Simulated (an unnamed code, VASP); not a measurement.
# One calculation of GaSn4S3, two programs

```xyz
8
Lattice="5.8107 0.0000 0.0000 0.0000 5.8107 0.0000 0.0000 0.0000 5.8107" Properties=species:S:1:pos:R:3 pbc="T T T"
Ga    2.9053    2.9053    2.9053
Sn    2.9053    0.0000    0.0000
Sn    0.0000    2.9053    0.0000
Sn    0.0000    0.0000    2.9053
Sn    0.0000    0.0000    0.0000
S     0.0000    2.9053    2.9053
S     2.9053    0.0000    2.9053
S     2.9053    2.9053    0.0000
```

Alike in both runs: task relaxation of cell and atoms; functional PBE; k mesh 6 × 6 × 6; occupations gaussian, width 0.1 eV; no spin polarisation.

```csv
,VASP,unnamed code
version,VASP 6.6.1,unnamed code
potentials or method,"VASP PAW PBE potentials, release 64 (Ga_d, Sn_d, S)","scalar-relativistic, plane waves, PAW"
plane-wave cutoff (eV),600,420
valence electrons in the cell,87,87
```

|  | VASP | unnamed code | unnamed code less VASP |
| --- | --- | --- | --- |
| gap on the k mesh at the Fermi level, each at its own relaxed structure (eV) | none | none | - |
| relaxed volume (Å³/atom) | 24.57 | 24.57 | 0.000 |
| relaxed length of the cell vector where the two differ most in proportion (Å) | 5.814 | 5.814 | 0.0000 |

A gap of «none» marks a metal or a gap that the smearing closes.

How long it took:

|  | VASP | unnamed code |
| --- | --- | --- |
| wall time | not given | 42 s |
| run on | 1 core | 1 thread |
| processor | Intel Xeon Platinum 8488C (Sapphire Rapids) | Intel Xeon 6975P-C (Granite Rapids) |
| launch command | `mpirun -np 1 vasp_std > vasp.out` | `dft run input.yaml --threads 1 --pin off --max-ram 2560MiB --backend cpu --events-out ev --progress --plain --runs-dir out` |

Each run was timed once on a host shared with other jobs, which can slow it. The unnamed code's time covers its whole relaxation, of 4 steps. The unnamed code was a development build. These times show the scale of the cost.
